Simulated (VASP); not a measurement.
# Sn (C2/m) in VASP: single point with PBEsol

Aim: the single point of Sn with PBEsol.

Program: VASP 6.6.1. These are calculated values, not measurements. Logs are shortened: lines on timing, memory, paths and dates and some standing lists are left out, and cuts for length are marked.

### 1 The cell of the first run

It takes space group C2/m (No. 12, monoclinic). Conventional cell: a = 5.872 Å, b = 3.453 Å, c = 11.520 Å, α = 90.00°, β = 100.89°, γ = 90.00°. Within 4.4 Å of Sn (site symmetry m) lie 13 Sn at 3.32 to 4.22 Å. Sn (site symmetry m) has 14 Sn at 3.41 to 4.68 Å within 4.7 Å.

### 2 Single point, PBEsol (the part above a cut slid along it)

Contents of INCAR:

```
ALGO = Fast
EDIFF = 1E-6
ENCUT = 520
GGA = PS
ISIF = 2
ISMEAR = 0
ISYM = 0
KPAR = 4
LASPH = T
LCHARG = F
LREAL = F
LWAVE = F
NBANDS = 36
NELM = 100
PREC = Accurate
SIGMA = 0.15
```

Contents of KPOINTS:

```
k-points
0
Gamma
  16 16 4
```

Contents of POSCAR:

```
Sn
1.0
   -1.7265390000      1.7755470000     -2.3383420000
   -1.7265390000     -1.7755470000      2.3383420000
   -1.7265390000      9.4695840000      6.2355786667
Sn
4
Direct
   -0.1458333333     -0.7291666667      0.8750000000
    0.2291666667      0.6458333333      0.1250000000
    0.4375000000      0.1875000000      0.3750000000
    0.6458333333     -0.2708333333      0.6250000000
```

Potentials or basis: VASP PAW PBE potentials, release 64 (Sn_d).

Started as:

```
$ cat potpaw_PBE.64/Sn_d/POTCAR > POTCAR
$ mpirun -np 4 vasp_std > vasp.out
```

OUTCAR:

```text
EDIFF = 1E-6
   ENCUT = 520
   GGA = PS
   ISIF = 2
   ISMEAR = 0
   ISYM = 0
   LASPH = T
   LREAL = F
   NELM = 100
   PREC = Accurate

 ion  position               nearest neighbor table
   1  0.854  0.271  0.875-   2 3.32   2 3.32   4 3.41   4 3.41   4 3.55
   2  0.229  0.646  0.125-   1 3.32   1 3.32   3 3.41   3 3.41   3 3.55
   3  0.438  0.188  0.375-   2 3.41   4 3.41   2 3.41   4 3.41   2 3.55   4 3.55
   4  0.646  0.729  0.625-   1 3.41   1 3.41   3 3.41   3 3.41   3 3.55   1 3.55

IMPORTANT INFORMATION: All symmetrisations will be switched off!
NOSYMM: (Re-)initialisation of all symmetry stuff for point group C_1.

----------------------------------------------------------------------------------------

                                     Primitive cell

  volume of cell :     114.6929

  direct lattice vectors                    reciprocal lattice vectors
    -1.726539000  1.775547000 -2.338342000    -0.289596702  0.058667367 -0.169279487
    -1.726539000 -1.775547000  2.338342000    -0.289596702 -0.129068206  0.115822807
    -1.726539000  9.469584000  6.235578667     0.000000000  0.070400840  0.053456680

  length of vectors
     3.406075069  3.406075069 11.468931919     0.340534366  0.337549662  0.088396238

  position of ions in fractional coordinates (direct lattice)
     0.854166667  0.270833333  0.875000000
     0.229166667  0.645833333  0.125000000
     0.437500000  0.187500000  0.375000000
     0.645833333  0.729166667  0.625000000

  ion indices of the primitive-cell ions
   primitive index   ion index
                 1           1
                 2           2
                 3           3
                 4           4

----------------------------------------------------------------------------------------

 KPOINTS: k-points

Automatic generation of k-mesh.
 Grid dimensions read from file:
 generate k-points for:   16   16    4

 Generating k-lattice:

  Cartesian coordinates                     Fractional coordinates (reciprocal lattice)
    -0.018099794  0.003666710 -0.010579968     0.062500000  0.000000000  0.000000000
    -0.018099794 -0.008066763  0.007238925     0.000000000  0.062500000  0.000000000
     0.000000000  0.017600210  0.013364170    -0.000000000  0.000000000  0.250000000

  Length of vectors
     0.021283398  0.021096854  0.022099059

  Shift w.r.t. Gamma in fractional coordinates (k-lattice)
     0.000000000  0.000000000  0.000000000

 -----------------------------------------------------------------------------
|                                                                             |
|           W    W    AA    RRRRR   N    N  II  N    N   GGGG   !!!           |
|           W    W   A  A   R    R  NN   N  II  NN   N  G    G  !!!           |
|           W    W  A    A  R    R  N N  N  II  N N  N  G       !!!           |
|           W WW W  AAAAAA  RRRRR   N  N N  II  N  N N  G  GGG   !            |
|           WW  WW  A    A  R   R   N   NN  II  N   NN  G    G                |
|           W    W  A    A  R    R  N    N  II  N    N   GGGG   !!!           |
|                                                                             |
|     Your reciprocal lattice and k-lattice belong to different lattice       |
|     classes:                                                                |
|                                                                             |
|        The reciprocal lattice is base-centered monoclinic,                  |
|        whereas your k-lattice is triclinic.                                 |
|                                                                             |
|     Results are often still useful ...                                      |
|                                                                             |
 -----------------------------------------------------------------------------

 WARNING: IBZKPT: internal override: KBLOWUP is changed to .FALSE.
      ... skipping the blow-up phase ...

 Subroutine IBZKPT returns following result:
 ===========================================

 Found    516 irreducible k-points:

 Following reciprocal coordinates:
            Coordinates               Weight
  0.000000  0.000000  0.000000      1.000000
  0.062500 -0.000000 -0.000000      2.000000
  0.125000 -0.000000 -0.000000      2.000000
  0.187500 -0.000000 -0.000000      2.000000
  0.250000 -0.000000 -0.000000      2.000000
  0.312500 -0.000000  0.000000      2.000000
[... 16 lines left out ...]
 -0.187500  0.062500  0.000000      2.000000
 -0.125000  0.062500  0.000000      2.000000
 [... further k-points ...]
   k-points           NKPTS =    516   k-points in BZ     NKDIM =    516   number of bands    NBANDS=     36
   number of dos      NEDOS =    301   number of ions     NIONS =      4
   total plane-waves  NPLWV =  70560
   dimension x,y,z NGX =    28 NGY =   28 NGZ =   90
   dimension x,y,z NGXF=    56 NGYF=   56 NGZF=  180
   ions per type =               4
   NGX,Y,Z   is equivalent  to a cutoff of  13.67, 13.67, 13.05 a.u.
   NGXF,Y,Z  is equivalent  to a cutoff of  27.33, 27.33, 26.09 a.u.
 SYSTEM =  unknown system
   PREC   = accura    normal or accurate (medium, high low for compatibility)
   ISTART =      0    job   : 0-new  1-cont  2-samecut
   ICHARG =      2    charge: 1-file 2-atom 10-const
   ISPIN  =      1    spin polarized calculation?
   LNONCOLLINEAR =      F non collinear calculations
   LSORBIT =      F    spin-orbit coupling
   LASPH  =      T    aspherical Exc in radial PAW
   ENCUT  =  520.0 eV  38.22 Ry    6.18 a.u.   6.33  6.33 21.32*2*pi/ulx,y,z
   NELM   =    100;   NELMIN=  2; NELMDL= -5     # of ELM steps
   EDIFF  = 0.1E-05   stopping-criterion for ELM
   LREAL  =      F    real-space projection
   EDIFFG = 0.1E-04   stopping-criterion for IOM
   NSW    =      0    number of steps for IOM
   IBRION =     -1    ionic relax: 0-MD 1-quasi-New 2-CG
   NFREE  =      0    steps in history (QN), initial steepest desc. (CG)
   ISIF   =      2    stress and relaxation
   ISYM   =      0    0-nonsym 1-usesym 2-fastsym
   POTIM  = 0.5000    time-step for ionic-motion
   TEBEG  =    0.0;   TEEND  =   0.0 temperature during run
   PSTRESS=    0.0 pullay stress
   NELECT =      56.0000    total number of electrons
   NUPDOWN=      -1.0000    fix difference up-down
   EMIN   =  10.00;   EMAX   =-10.00  energy-range for DOS
   EFERMI =   0.00;   METHOD = LEGACY
   ISMEAR =     0;   SIGMA  =   0.15  broadening in eV -4-tet -1-fermi 0-gaus
   EFERMI_NEDOS =   21; number of points for ismear=-14 and -15
   IALGO  =     68    algorithm
   IMIX   =      4    mixing-type and parameters
     AMIX     =   0.40;   BMIX     =  1.00
     AMIX_MAG =   1.60;   BMIX_MAG =  1.00
  volume/ion in A,a.u.               =      28.67       193.50
  Fermi-wavevector in a.u.,A,eV,Ry     =   1.289116  2.436076 22.610433  1.661820
  Thomas-Fermi vector in A             =   2.421028
   LORBIT       =      0    0 simple, 1 ext, 2 COOP (PROOUT), +10 PAW based schemes
   GGA     = PS    functional components
   LHFCALC =     F    Hartree Fock is set to
   AEXX    =    0.0000 exact exchange contribution
   IVDW    =     0    specifies the selected vdW correction
   LEPSILON=     F    determine dielectric tensor
   LRPA    =     F    only Hartree local field effects (RPA)
 non-spin polarized calculation
 RMM-DIIS sequential band-by-band and
 Gauss-broadening in eV      SIGMA  =   0.15
  energy-cutoff  :      520.00
  volume of cell :      114.69
 maximum number of plane-waves:      3115
 NGX is ok and might be reduce to    28

 number of electron      55.9999988 magnetization

 Free energy of the ion-electron system (eV)
  ---------------------------------------------------
  ext. energy  EPLUGINS =         0.00000000
  ---------------------------------------------------
  free energy    TOTEN  =       -16.83485605 eV

  energy without entropy =      -16.80951401  energy(sigma->0) =      -16.82218503

 E-fermi :   7.3396     XC(G=0): -10.2530

 val. band max:        7.3369746980   @ k =   0.1875   0.5000   0.2500
 cond. band min:       7.3438638813   @ k =   0.1875   0.1250  -0.0000
 fundamental gap:      0.0068891834
 Fermi energy:         7.3396304853

 k-point     1 :       0.0000    0.0000    0.0000
  band No.  band energies     occupation
      1     -14.1122      2.00000
      2     -14.1021      2.00000
      3     -14.0996      2.00000
      4     -14.0983      2.00000
      5     -14.0910      2.00000
      6     -14.0858      2.00000
[... 28 lines left out ...]
     35      14.4673      0.00000
     36      15.0649      0.00000

 k-point     2 :       0.0625   -0.0000   -0.0000
  band No.  band energies     occupation
      1     -14.1109      2.00000
      2     -14.1027      2.00000
      3     -14.0990      2.00000
      4     -14.0957      2.00000
      5     -14.0897      2.00000
      6     -14.0825      2.00000
[... 28 lines left out ...]
     35      14.3598      0.00000
     36      14.7344      0.00000

 k-point     3 :       0.1250   -0.0000   -0.0000
  band No.  band energies     occupation
      1     -14.1146      2.00000
      2     -14.1032      2.00000
      3     -14.0959      2.00000
      4     -14.0899      2.00000
      5     -14.0866      2.00000
      6     -14.0739      2.00000
[... 28 lines left out ...]
     35      14.0984      0.00000
     36      14.3369      0.00000

 k-point     4 :       0.1875   -0.0000   -0.0000
  band No.  band energies     occupation
      1     -14.1255      2.00000
      2     -14.1057      2.00000
      3     -14.0909      2.00000
      4     -14.0892      2.00000
      5     -14.0849      2.00000
      6     -14.0744      2.00000
[... 28 lines left out ...]
     35      13.6316      0.00000
     36      13.9047      0.00000

 k-point     5 :       0.2500   -0.0000   -0.0000
  band No.  band energies     occupation
      1     -14.1375      2.00000
      2     -14.1121      2.00000
      3     -14.0954      2.00000
      4     -14.0913      2.00000
      5     -14.0858      2.00000
      6     -14.0730      2.00000
[... 655 lines left out ...]
 k-point    22 :      -0.2500    0.0625    0.0000
  band No.  band energies     occupation
      1     -14.1271      2.00000
      2     -14.1043      2.00000
      3     -14.0905      2.00000
      4     -14.0871      2.00000
      5     -14.0835      2.00000
      6     -14.0758      2.00000
[... 28 lines left out ...]
     35      13.3299      0.00000
     36      13.9575      0.00000

 k-point    23 :      -0.1875    0.0625    0.0000
  band No.  band energies     occupation
      1     -14.1155      2.00000
      2     -14.0996      2.00000
      3     -14.0929      2.00000
      4     -14.0873      2.00000
      5     -14.0832      2.00000
      6     -14.0727      2.00000
[... 28 lines left out ...]
     35      13.7623      0.00000
     36      14.3802      0.00000

 k-point    24 :      -0.1250    0.0625    0.0000
  band No.  band energies     occupation
      1     -14.1085      2.00000
      2     -14.0995      2.00000
      3     -14.0956      2.00000
      4     -14.0901      2.00000
      5     -14.0872      2.00000
      6     -14.0803      2.00000
[... 28 lines left out ...]
     35      14.0731      0.00000
     36      14.5850      0.00000

 [... further k-points ...]

------------------------ aborting loop because EDIFF is reached ----------------------------------------

  FORCE on cell =-STRESS in cart. coord.  units (eV):
  Direction    XX          YY          ZZ          XY          YZ          ZX
  --------------------------------------------------------------------------------------
  -------------------------------------------------------------------------------------
  Total       -2.5752130     -2.8608551     -2.6774948      0.0310804      0.0760416      0.0251705
  in kB      -35.9738700    -39.9640844    -37.4026729      0.4341701      1.0622460      0.3516142
  external PRESSURE =     -37.7802091 kB  Pullay stress =       0.0000000 kB

 VOLUME and BASIS-vectors are now :
 -----------------------------------------------------------------------------
  energy-cutoff  :      520.00
  volume of cell :      114.69
      direct lattice vectors                 reciprocal lattice vectors
    -1.726539000  1.775547000 -2.338342000    -0.289596702  0.058667367 -0.169279487
    -1.726539000 -1.775547000  2.338342000    -0.289596702 -0.129068206  0.115822807
    -1.726539000  9.469584000  6.235578667     0.000000000  0.070400840  0.053456680

 POSITION                                       TOTAL-FORCE (eV/Angst)
 -----------------------------------------------------------------------------------
     -3.45308      9.32162      4.09210         0.003258     -0.048506     -0.028328
     -1.72654      0.44389      1.75376        -0.003189      0.048295      0.028729
     -1.72654      3.99498      1.75376        -0.000723      0.026102      0.000421
     -3.45308      5.77053      4.09210         0.000654     -0.025892     -0.000822
 -----------------------------------------------------------------------------------
    total drift:                                0.000048     -0.000136      0.000269

  FREE ENERGIE OF THE ION-ELECTRON SYSTEM (eV)
  ---------------------------------------------------
  free  energy   TOTEN  =       -16.8348560488 eV

  energy  without entropy=      -16.8095140107  energy(sigma->0) =      -16.82218503
```

Run time: 14 min. Hardware: 4 MPI ranks of Oxide Virtual Turin-like, shared host; peak memory 1.4 GiB.

Results:

```
Free energy            : -16.8349 eV
Pressure               : -3.8 GPa
Largest force          : 0.056 eV/Å
Band gap on the k mesh : zero (bands 28 and 29 overlap by 7.11 eV)
```

Forces in eV/Å, atoms in the order of the input:
```
Sn   0.003 -0.049 -0.028
Sn  -0.003  0.048  0.029
Sn  -0.001  0.026  0.000
Sn   0.001 -0.026 -0.001
```

Stress tensor (GPa, compression positive):
```
-3.60  0.04  0.04
 0.04 -4.00  0.11
 0.04  0.11 -3.74
```

Caveat: the cell differs from its parent crystal (the part above a cut slid along it); the cell stands under tension; the PAW data sets were made with another functional, which shifts forces and pressure a little; spin-orbit coupling is left out, which moves the levels of the heavy elements.
